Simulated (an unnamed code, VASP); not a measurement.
Given: the input of a run of the unnamed code on AgBr.

File input.yaml:

```yaml
crystal:
  lattice:
    - [0.0, 2.9264417423, 2.9264417423]
    - [2.9264417423, 0.0, 2.9264417423]
    - [2.9264417423, 2.9264417423, 0.0]
  atoms:
    - { symbol: Ag, position: [0.0, 0.0, 0.0] }
    - { symbol: Br, position: [0.5, 0.5, 0.5] }
hamiltonian:
  xc: pbesol
  pseudopotentials: { kind: paw }
  dispersion: d4
kpoints:
  mp_grid: { grid: [8, 8, 8] }
scf:
  occupations: { method: fermi_dirac, width: 0.05 }
output:
  forces: true
  stress: true
  eigenvalues: true
```

Potentials or basis: unnamed-code PAW.

Launch:

```sh
$ dft run input.yaml --threads 2 --pin off --max-ram 5120MiB --backend cpu --events-out ev --progress --plain --runs-dir out
```

Task: Translate it to VASP 6.6.1. Potentials there: VASP PAW PBE potentials, release 64 (Ag, Br).

Result: As run (the cutoff follows the program's own potentials):

The input INCAR:

```
ALGO = Normal ; EDIFF = 1E-6
ENCUT = 500 ; GGA = PS
GGA_COMPAT = F ; ISIF = 2
ISMEAR = -1 ; IVDW = 13
LASPH = T ; LCHARG = F
LREAL = F ; LWAVE = F
NBANDS = 16 ; NELM = 120
PREC = Accurate ; SIGMA = 0.05
```

The input KPOINTS:

```
k-points
0
Gamma
  8 8 8
```

File POSCAR:

```
AgBr
1.0
    0.0000000000      2.9264417423      2.9264417423
    2.9264417423      0.0000000000      2.9264417423
    2.9264417423      2.9264417423      0.0000000000
Ag Br
1 1
Direct
    0.0000000000      0.0000000000      0.0000000000
    0.5000000000      0.5000000000      0.5000000000
```

Potentials or basis: VASP PAW PBE potentials, release 64 (Ag, Br).

Run with:

```bash
$ cat potpaw_PBE.64/Ag/POTCAR potpaw_PBE.64/Br/POTCAR > POTCAR
$ mpirun -np 1 vasp_std > vasp.out
```

Both were run:

|  | VASP | unnamed code | unnamed code less VASP |
| --- | --- | --- | --- |
| gap on the k mesh at the Fermi level (eV) | 0.52 | 0.52 | 0.000 |
| least direct gap on the mesh (eV) | 2.27 | 2.27 | +0.001 |
| pressure (GPa) | -5.0 | -5.0 | +0.02 |

VASP's potentials were made for PBE, not for PBEsol. VASP's potentials hold 18 valence electrons a cell and the unnamed code's 26, so a difference there can come from the potentials and not from the codes.

Run times:

|  | unnamed code | VASP |
| --- | --- | --- |
| wall time | 0.82 s | not given |
| run on | 2 threads | 1 core |
| processor | AMD EPYC 7B13 (Zen 3) | Intel Xeon 8259CL |
| launch command | `dft run input.yaml --threads 2 --pin off --max-ram 5120MiB --backend cpu --events-out ev --progress --plain --runs-dir out` | `mpirun -np 1 vasp_std > vasp.out` |

Each time is that of a single run on a host shared with other jobs, which can slow it. A time includes anything else that the run computed. The unnamed code was a development build.
